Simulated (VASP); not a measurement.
Cs, 1 atom in the cell. Symmetry: Fm-3m, No. 225, cubic system. The conventional cell has a = 7.897 Å, b = 7.897 Å, c = 7.897 Å, α = 90.00°, β = 90.00°, γ = 90.00°. This isn't the form of Cs at room conditions, which is bcc.

- Program: VASP 6.6.1
- Task: single point
- Functional: PBEsol
- Potentials or basis: VASP PAW PBE potentials, release 64 (Cs_sv)
- Cutoff: 500 eV
- k mesh: 10 × 10 × 10
- Occupations: gaussian, width 0.05 eV
- Spin: no spin polarisation
- Dipole correction: no
- Further INCAR settings: ALGO = Normal; EDIFF = 1e-06; NBANDS = 10

Potentials or basis: VASP PAW PBE potentials, release 64 (Cs_sv).

Command:

```console
$ cat potpaw_PBE.64/Cs_sv/POTCAR > POTCAR
$ mpirun -np 1 vasp_std > vasp.out
```

Hardware: 1 thread of AMD EPYC 7R13, on a shared host.

Q: Estimate the wall time of this run.

A: Run time: 80 s on 1 thread of AMD EPYC 7R13, on a shared host, peak memory 0.27 GiB. Counts: scf iterations 9, k points 47.
